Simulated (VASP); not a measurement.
# Ge (Fd-3m) in VASP: further runs, part 2 of 2

VASP 6.6.1. Earlier steps stand in the parts before.

## Step 3: Single point, PBE+D3(BJ)

This run uses another cell than the first one, of 21.43 Å³/atom, 1.029 times its volume.

INCAR reads:

```
  ALGO = Normal
  EDIFF = 1E-6
  ENCUT = 520
  GGA = PE
  ISIF = 2
  ISMEAR = -1
  IVDW = 12
  LASPH = T
  LCHARG = F
  LREAL = F
  LWAVE = F
  NBANDS = 21
  NELM = 80
  PREC = Accurate
  SIGMA = 0.05
```

KPOINTS reads:

```
k-points
0
Gamma
  6 6 6
```

POSCAR reads:

```
Ge
1.0
    0.0000000000      2.7776967199      2.7776967199
    2.7776967199      0.0000000000      2.7776967199
    2.7776967199      2.7776967199      0.0000000000
Ge
2
Direct
    0.0000000000      0.0000000000      0.0000000000
    0.2500000000      0.2500000000      0.2500000000
```

Potentials or basis: VASP PAW PBE potentials, release 64 (Ge_d).

The run is started by

```console
$ cat potpaw_PBE.64/Ge_d/POTCAR > POTCAR
$ mpirun -np 1 vasp_std > vasp.out
```

OUTCAR:

```text
EDIFF = 1E-6
   ENCUT = 520
   GGA = PE
   ISIF = 2
   ISMEAR = -1
   IVDW = 12
   LASPH = T
   LREAL = F
   NELM = 80
   PREC = Accurate
 IVDW          = 12

 ion  position               nearest neighbor table
   1  0.000  0.000  0.000-   2 2.41   2 2.41   2 2.41   2 2.41
   2  0.250  0.250  0.250-   1 2.41   1 2.41   1 2.41   1 2.41

  LATTYP: Found a face centered cubic cell.
 ALAT       =     5.5553934398

  Lattice vectors:

 A1 = (   0.0000000000,   2.7776967199,   2.7776967199)
 A2 = (   2.7776967199,   0.0000000000,   2.7776967199)
 A3 = (   2.7776967199,   2.7776967199,   0.0000000000)

Analysis of symmetry for initial positions (statically):
=====================================================================
 Subroutine PRICEL returns:
 Original cell was already a primitive cell.

 Routine SETGRP: Setting up the symmetry group for a
 face centered cubic supercell.

 Subroutine GETGRP returns: Found 48 space group operations
 (whereof 24 operations were pure point group operations)
 out of a pool of 48 trial point group operations.

The static configuration has the point symmetry T_d .
 The point group associated with its full space group is O_h .

Analysis of symmetry for dynamics (positions and initial velocities):
=====================================================================
 Subroutine PRICEL returns:
 Original cell was already a primitive cell.

 Routine SETGRP: Setting up the symmetry group for a
 face centered cubic supercell.

 Subroutine GETGRP returns: Found 48 space group operations
 (whereof 24 operations were pure point group operations)
 out of a pool of 48 trial point group operations.

The dynamic configuration has the point symmetry T_d .
 The point group associated with its full space group is O_h .

 Subroutine INISYM returns: Found 48 space group operations
 (whereof 24 operations are pure point group operations),
 and found     1 'primitive' translations

----------------------------------------------------------------------------------------

                                     Primitive cell

  volume of cell :      42.8632

  direct lattice vectors                    reciprocal lattice vectors
     0.000000000  2.777696720  2.777696720    -0.180005253  0.180005253  0.180005253
     2.777696720  0.000000000  2.777696720     0.180005253 -0.180005253  0.180005253
     2.777696720  2.777696720  0.000000000     0.180005253  0.180005253 -0.180005253

  length of vectors
     3.928256373  3.928256373  3.928256373     0.311778243  0.311778243  0.311778243

  position of ions in fractional coordinates (direct lattice)
     0.000000000  0.000000000  0.000000000
     0.250000000  0.250000000  0.250000000

  ion indices of the primitive-cell ions
   primitive index   ion index
                 1           1
                 2           2

----------------------------------------------------------------------------------------

 KPOINTS: k-points

Automatic generation of k-mesh.
 Grid dimensions read from file:
 generate k-points for:    6    6    6

 Generating k-lattice:

  Cartesian coordinates                     Fractional coordinates (reciprocal lattice)
    -0.030000875  0.030000875  0.030000875     0.166666667  0.000000000  0.000000000
     0.030000875 -0.030000875  0.030000875     0.000000000  0.166666667  0.000000000
     0.030000875  0.030000875 -0.030000875     0.000000000  0.000000000  0.166666667

  Length of vectors
     0.051963041  0.051963041  0.051963041

  Shift w.r.t. Gamma in fractional coordinates (k-lattice)
     0.000000000  0.000000000  0.000000000

 Subroutine IBZKPT returns following result:
 ===========================================

 Found     16 irreducible k-points:

 Following reciprocal coordinates:
            Coordinates               Weight
  0.000000  0.000000  0.000000      1.000000
  0.166667  0.000000  0.000000      8.000000
  0.333333  0.000000  0.000000      8.000000
  0.500000  0.000000  0.000000      4.000000
  0.166667  0.166667  0.000000      6.000000
  0.333333  0.166667  0.000000     24.000000
[... 8 lines left out ...]
 -0.333333  0.333333  0.166667     24.000000
 -0.333333  0.500000  0.166667     12.000000
   k-points           NKPTS =     16   k-points in BZ     NKDIM =     16   number of bands    NBANDS=     21
   number of dos      NEDOS =    301   number of ions     NIONS =      2
   total plane-waves  NPLWV =  27000
   dimension x,y,z NGX =    30 NGY =   30 NGZ =   30
   dimension x,y,z NGXF=    60 NGYF=   60 NGZF=   60
   ions per type =               2
   NGX,Y,Z   is equivalent  to a cutoff of  12.70, 12.70, 12.70 a.u.
   NGXF,Y,Z  is equivalent  to a cutoff of  25.39, 25.39, 25.39 a.u.
 SYSTEM =  unknown system
   PREC   = accura    normal or accurate (medium, high low for compatibility)
   ISTART =      0    job   : 0-new  1-cont  2-samecut
   ICHARG =      2    charge: 1-file 2-atom 10-const
   ISPIN  =      1    spin polarized calculation?
   LNONCOLLINEAR =      F non collinear calculations
   LSORBIT =      F    spin-orbit coupling
   LASPH  =      T    aspherical Exc in radial PAW
   ENCUT  =  520.0 eV  38.22 Ry    6.18 a.u.   7.30  7.30  7.30*2*pi/ulx,y,z
   NELM   =     80;   NELMIN=  2; NELMDL= -5     # of ELM steps
   EDIFF  = 0.1E-05   stopping-criterion for ELM
   LREAL  =      F    real-space projection
   EDIFFG = 0.1E-04   stopping-criterion for IOM
   NSW    =      0    number of steps for IOM
   IBRION =     -1    ionic relax: 0-MD 1-quasi-New 2-CG
   NFREE  =      0    steps in history (QN), initial steepest desc. (CG)
   ISIF   =      2    stress and relaxation
   ISYM   =      2    0-nonsym 1-usesym 2-fastsym
   POTIM  = 0.5000    time-step for ionic-motion
   TEBEG  =    0.0;   TEEND  =   0.0 temperature during run
   PSTRESS=    0.0 pullay stress
   NELECT =      28.0000    total number of electrons
   NUPDOWN=      -1.0000    fix difference up-down
   EMIN   =  10.00;   EMAX   =-10.00  energy-range for DOS
   EFERMI =   0.00;   METHOD = LEGACY
   ISMEAR =    -1;   SIGMA  =   0.05  broadening in eV -4-tet -1-fermi 0-gaus
   EFERMI_NEDOS =   21; number of points for ismear=-14 and -15
   IALGO  =     38    algorithm
   IMIX   =      4    mixing-type and parameters
     AMIX     =   0.40;   BMIX     =  1.00
     AMIX_MAG =   1.60;   BMIX_MAG =  1.00
  volume/ion in A,a.u.               =      21.43       144.63
  Fermi-wavevector in a.u.,A,eV,Ry     =   1.420472  2.684303 27.453030  2.017741
  Thomas-Fermi vector in A             =   2.541384
   LORBIT       =      0    0 simple, 1 ext, 2 COOP (PROOUT), +10 PAW based schemes
   GGA     = PE    functional components
   LHFCALC =     F    Hartree Fock is set to
   AEXX    =    0.0000 exact exchange contribution
   IVDW    =    12    specifies the selected vdW correction
   LEPSILON=     F    determine dielectric tensor
   LRPA    =     F    only Hartree local field effects (RPA)
 non-spin polarized calculation
  energy-cutoff  :      520.00
  volume of cell :       42.86
 maximum number of plane-waves:      1167
 NGX is ok and might be reduce to    30
   NGX = 15   NGY = 15   NGZ = 15

 number of electron      28.0000002 magnetization

 Free energy of the ion-electron system (eV)
  ---------------------------------------------------
  ext. energy  EPLUGINS =         0.00000000
  ---------------------------------------------------
  free energy    TOTEN  =        -8.87835751 eV

  energy without entropy =       -8.87793847  energy(sigma->0) =       -8.87814799

 E-fermi :   5.7227     XC(G=0): -10.1809

 val. band max:        5.5525521299   @ k =   0.0000   0.0000   0.0000
 cond. band min:       5.9096839170   @ k =   0.5000   0.0000   0.0000
 fundamental gap:      0.3571317871
 Fermi energy:         5.7226551598

 k-point     1 :       0.0000    0.0000    0.0000
  band No.  band energies     occupation
      1     -19.3482      2.00000
      2     -19.3482      2.00000
      3     -19.3482      2.00000
      4     -19.3078      2.00000
      5     -19.3078      2.00000
      6     -19.0657      2.00000
[... 13 lines left out ...]
     20      15.1777      0.00000
     21      15.1777      0.00000
[... 337 lines left out ...]
 k-point    16 :      -0.3333    0.5000    0.1667
  band No.  band energies     occupation
      1     -19.3996      2.00000
      2     -19.3996      2.00000
      3     -19.2561      2.00000
      4     -19.2561      2.00000
      5     -19.1784      2.00000
      6     -19.1784      2.00000
[... 13 lines left out ...]
     20      17.0344      0.00000
     21      18.8953      0.00000

------------------------ aborting loop because EDIFF is reached ----------------------------------------

 Edisp (eV)   -0.62884

 E8    (eV) :    -0.2820

  FORCE on cell =-STRESS in cart. coord.  units (eV):
  Direction    XX          YY          ZZ          XY          YZ          ZX
  --------------------------------------------------------------------------------------
  -------------------------------------------------------------------------------------
  Total       1.53893     1.53893     1.53893    -0.00000     0.00000     0.00000
  in kB      57.52345    57.52345    57.52345    -0.00000     0.00000     0.00000
  external pressure =       57.52 kB  Pullay stress =        0.00 kB

 VOLUME and BASIS-vectors are now :
 -----------------------------------------------------------------------------
  energy-cutoff  :      520.00
  volume of cell :       42.86
      direct lattice vectors                 reciprocal lattice vectors
     0.000000000  2.777696720  2.777696720    -0.180005253  0.180005253  0.180005253
     2.777696720  0.000000000  2.777696720     0.180005253 -0.180005253  0.180005253
     2.777696720  2.777696720  0.000000000     0.180005253  0.180005253 -0.180005253

 POSITION                                       TOTAL-FORCE (eV/Angst)
 -----------------------------------------------------------------------------------
      0.00000      0.00000      0.00000         0.000000     -0.000000     -0.000000
      1.38885      1.38885      1.38885        -0.000000      0.000000      0.000000
 -----------------------------------------------------------------------------------
    total drift:                                0.000000      0.000000      0.000000

  FREE ENERGIE OF THE ION-ELECTRON SYSTEM (eV)
  ---------------------------------------------------
  free  energy   TOTEN  =        -9.5072002521 eV

  energy  without entropy=       -9.5067812173  energy(sigma->0) =       -9.50699073
```

stdout:

```text
POSCAR found type information on POSCAR Ge
 POSCAR found :  1 types and       2 ions
 scaLAPACK will be used
 LDA part: xc-table for (Slater+PW92), standard interpolation
 POSCAR, INCAR and KPOINTS ok, starting setup
 FFT: planning ... GRIDC
 FFT: planning ... GRID_SOFT
 FFT: planning ... GRID
 WAVECAR not read
 entering main loop
```

Run time: 9.3 s. Hardware: 1 thread of Intel Xeon 6975P-C (Granite Rapids), shared host; peak memory 0.17 GiB.

What came out:

```yaml
Free_energy: -9.5072 eV
Pressure: 5.8 GPa
Band_gap_on_the_k_mesh: 0.36 eV, indirect (least direct gap 0.55 eV)
Dispersion_energy_per_atom: -0.314 eV
```

A k mesh can miss the band edges.

## Step 4: Single point, PBE+D3(BJ)

This run uses another cell than the first one, of 22.04 Å³/atom, 1.058 times its volume.

INCAR reads:

```
SYSTEM = Ge
  PREC = Accurate
  ENCUT = 520
  EDIFF = 1E-6
  ISMEAR = -1
  SIGMA = 0.05
  LREAL = .False.
  LASPH = .True.
  NELM = 80
  ALGO = Normal
  ISIF = 2
  LWAVE = .False.
  LCHARG = .False.
  GGA = PE
  IVDW = 12
  NBANDS = 21
```

KPOINTS reads:

```
regular mesh
0
Gamma
  6 6 6
  0 0 0
```

POSCAR reads:

```
Ge
1.0
    0.0000000000      2.8035372431      2.8035372431
    2.8035372431      0.0000000000      2.8035372431
    2.8035372431      2.8035372431      0.0000000000
Ge
2
Direct
    0.0000000000      0.0000000000      0.0000000000
    0.2500000000      0.2500000000      0.2500000000
```

Potentials or basis: VASP PAW PBE potentials, release 64 (Ge_d).

The run is started by

```console
$ cat potpaw_PBE.64/Ge_d/POTCAR > POTCAR
$ mpirun -np 1 vasp_std > vasp.out
```

OUTCAR:

```text
SYSTEM = Ge
   PREC = Accurate
   ENCUT = 520
   EDIFF = 1E-6
   ISMEAR = -1
   LREAL = .False.
   LASPH = .True.
   NELM = 80
   ISIF = 2
   GGA = PE
   IVDW = 12
 IVDW          = 12

 ion  position               nearest neighbor table
   1  0.000  0.000  0.000-   2 2.43   2 2.43   2 2.43   2 2.43
   2  0.250  0.250  0.250-   1 2.43   1 2.43   1 2.43   1 2.43

  LATTYP: Found a face centered cubic cell.
 ALAT       =     5.6070744862

  Lattice vectors:

 A1 = (   0.0000000000,   2.8035372431,   2.8035372431)
[... 562 lines left out ...]

 Edisp (eV)   -0.61103

 E8    (eV) :    -0.2740

  FORCE on cell =-STRESS in cart. coord.  units (eV):
  Direction    XX          YY          ZZ          XY          YZ          ZX
  --------------------------------------------------------------------------------------
  -------------------------------------------------------------------------------------
  Total       0.92039     0.92039     0.92039     0.00000    -0.00000     0.00000
  in kB      33.46051    33.46051    33.46051     0.00000    -0.00000     0.00000
  external pressure =       33.46 kB  Pullay stress =        0.00 kB

 VOLUME and BASIS-vectors are now :
 -----------------------------------------------------------------------------
  energy-cutoff  :      520.00
  volume of cell :       44.07
      direct lattice vectors                 reciprocal lattice vectors
     0.000000000  2.803537243  2.803537243    -0.178346124  0.178346124  0.178346124
     2.803537243  0.000000000  2.803537243     0.178346124 -0.178346124  0.178346124
     2.803537243  2.803537243  0.000000000     0.178346124  0.178346124 -0.178346124

 POSITION                                       TOTAL-FORCE (eV/Angst)
 -----------------------------------------------------------------------------------
      0.00000      0.00000      0.00000         0.000000      0.000000      0.000000
      1.40177      1.40177      1.40177        -0.000000     -0.000000     -0.000000
 -----------------------------------------------------------------------------------
    total drift:                                0.000000     -0.000000      0.000000

  FREE ENERGIE OF THE ION-ELECTRON SYSTEM (eV)
  ---------------------------------------------------
  free  energy   TOTEN  =        -9.5417424507 eV

  energy  without entropy=       -9.5408896641  energy(sigma->0) =       -9.54131606
```

OSZICAR:

```text
N       E                     dE             d eps       ncg     rms          rms(c)
DAV:   1     0.182684855599E+03    0.18268E+03   -0.14485E+04   746   0.369E+03
DAV:   2     0.177128984117E+02   -0.16497E+03   -0.15976E+03   672   0.614E+02
DAV:   3    -0.820293399639E+01   -0.25916E+02   -0.25751E+02   792   0.140E+02
DAV:   4    -0.901667256051E+01   -0.81374E+00   -0.81331E+00   727   0.296E+01
DAV:   5    -0.902971215660E+01   -0.13040E-01   -0.13039E-01   795   0.407E+00    0.335E+00
DAV:   6    -0.896297676364E+01    0.66735E-01   -0.22919E-02   742   0.140E+00    0.199E+00
DAV:   7    -0.892868681236E+01    0.34290E-01   -0.53843E-02   783   0.199E+00    0.152E-01
DAV:   8    -0.893054492913E+01   -0.18581E-02   -0.61125E-03   737   0.895E-01    0.452E-02
DAV:   9    -0.893069758725E+01   -0.15266E-03   -0.22304E-04   775   0.193E-01    0.156E-02
DAV:  10    -0.893070999538E+01   -0.12408E-04   -0.29201E-05   856   0.648E-02    0.664E-03
DAV:  11    -0.893071157219E+01   -0.15768E-05   -0.47037E-06   668   0.329E-02    0.160E-03
DAV:  12    -0.893071167395E+01   -0.10176E-06   -0.16557E-07   481   0.512E-03
   1 F= -.95417425E+01 E0= -.95413161E+01  d E =-.852787E-03
```

Run time: 9.4 s. Hardware: 1 thread of Intel Xeon 6975P-C (Granite Rapids), shared host; peak memory 0.16 GiB.

What came out:

```yaml
Free_energy: -9.5417 eV
Pressure: 3.3 GPa
Band_gap_on_the_k_mesh: 0.27 eV, indirect (least direct gap 0.29 eV)
Dispersion_energy_per_atom: -0.306 eV
```

## Step 5: Single point, PBE+D3(BJ)

This run uses another cell than the first one, of 22.64 Å³/atom, 1.087 times its volume.

INCAR reads:

```
SYSTEM = Ge
PREC = Accurate
ENCUT = 520
EDIFF = 1E-7
ISMEAR = -1
SIGMA = 0.05
LREAL = .FALSE.
LASPH = .TRUE.
NELM = 100
ALGO = Normal
ISIF = 2
LWAVE = .FALSE.
LCHARG = .TRUE.
GGA = PE
IVDW = 12
LELF = .TRUE.
LVHAR = .TRUE.
NBANDS = 21
```

KPOINTS reads:

```
regular mesh
0
G
  6 6 6
  0 0 0
```

POSCAR reads:

```
Ge
1.0
    0.0000000000      2.8289100000      2.8289100000
    2.8289100000      0.0000000000      2.8289100000
    2.8289100000      2.8289100000      0.0000000000
Ge
2
Direct
    0.0000000000      0.0000000000      0.0000000000
    0.2500000000      0.2500000000      0.2500000000
```

The run is started by

```console
$ cat potpaw_PBE.64/Ge_d/POTCAR > POTCAR
$ mpirun -np 1 vasp_std > vasp.out
```

Run time: 10 s. Hardware: 1 thread of Intel Xeon 6975P-C (Granite Rapids), shared host; peak memory 0.16 GiB.

Results (log left out):

| Property | Result |
| --- | --- |
| Free energy | -9.5599 eV |
| Pressure | 1.4 GPa |
| Dispersion energy per atom | -0.297 eV |

Levels at points of the mesh, in eV from the Fermi level:
```csv
k point,band 11,band 12,band 13,band 14,band 15,band 16,band 17,band 18
"(0.00, 0.00, 0.00)",-12.82,-0.05,-0.05,-0.05,-0.01,2.50,2.50,2.50
"(0.50, 0.00, 0.00)",-10.73,-7.65,-1.45,-1.45,0.14,3.70,3.70,7.08
"(0.50, 0.50, 0.00)",-8.93,-8.93,-3.12,-3.12,0.70,0.70,9.47,9.47
```

Caveat: pairwise dispersion overbinds metals, which lowers pressure and volume.

## Step 6: Single point, PBE+D3(BJ)

This run uses another cell than the first one, of 23.24 Å³/atom, 1.116 times its volume.

INCAR reads:

```
PREC = Accurate
ENCUT = 520
EDIFF = 1E-6
ISMEAR = -1
SIGMA = 0.05
LREAL = F
LASPH = T
NELM = 80
ALGO = Normal
ISIF = 2
LWAVE = F
LCHARG = F
GGA = PE
IVDW = 12
NBANDS = 21
```

KPOINTS reads:

```
Automatic mesh
0
Gamma
  6 6 6
```

POSCAR reads:

```
Ge
1.0
    0.0000000000      2.8538356015      2.8538356015
    2.8538356015      0.0000000000      2.8538356015
    2.8538356015      2.8538356015      0.0000000000
Ge
2
Direct
    0.0000000000      0.0000000000      0.0000000000
    0.2500000000      0.2500000000      0.2500000000
```

Potentials or basis: VASP PAW PBE potentials, release 64 (Ge_d).

The run is started by

```console
$ cat potpaw_PBE.64/Ge_d/POTCAR > POTCAR
$ mpirun -np 1 vasp_std > vasp.out
```

Run time: 9.5 s. Hardware: 1 thread of Intel Xeon 6975P-C (Granite Rapids), shared host; peak memory 0.16 GiB.

Results (log left out):

* Free energy: -9.5649 eV
* Pressure: -0.2 GPa
* Band gap on the k mesh: zero (filled and empty bands touch)
* Dispersion energy per atom: -0.289 eV

Levels at points of the mesh, in eV from the Fermi level:
```
           k point  band 11  band 12  band 13  band 14  band 15  band 16  band 17  band 18
(0.00, 0.00, 0.00)   -12.58    -0.21     0.00     0.00     0.00     2.54     2.54     2.54
(0.50, 0.00, 0.00)   -10.55    -7.48    -1.37    -1.37     0.10     3.73     3.73     7.12
(0.50, 0.50, 0.00)    -8.79    -8.79    -2.99    -2.99     0.78     0.78     9.30     9.30
```

Caveat: pairwise dispersion overbinds metals, which lowers pressure and volume.

## Step 7: Overview

```csv
cell,gap on the mesh (eV),pressure (GPa)
"a = 3.891 Å, angles 60.0°, 2 atoms",0.45,8.6
"a = 3.928 Å, angles 60.0°, 2 atoms",0.36,5.8
"a = 3.965 Å, angles 60.0°, 2 atoms",0.27,3.3
"a = 4.001 Å, angles 60.0°, 2 atoms",-,1.4
"a = 4.036 Å, angles 60.0°, 2 atoms",none,-0.2
```

Alike in all rows: task single point; level PBE+D3(BJ); potentials or basis VASP PAW PBE potentials, release 64 (Ge_d); no spin polarisation; k mesh 6 × 6 × 6; cutoff (eV) 520; smearing fermi-dirac 0.05 eV.

Caveats: pairwise dispersion overbinds metals, which lowers pressure and volume (some runs).

Absolute energies hang on the potentials; compare differences alone.

## Step 8: Comparison with measurements

Step 6. Against the measured gap of Ge, 0.807 eV (direct; 300 K; “Electronic and optical properties of SixGe1-x-ySny alloys lattice-matched to Ge”, 2021, arxiv:2109.02782), the calculated 0.00 eV is off by -0.81 eV. 3 values of this kind are on record (0.666 to 0.807 eV); this one was drawn at random among those near their median. Spin-orbit coupling on Ge is left out. The value is that of PBE+D3(BJ) on a finite k mesh, which can miss the band edges, without temperature or zero-point motion. Semilocal functionals fall short of measured gaps as a rule.
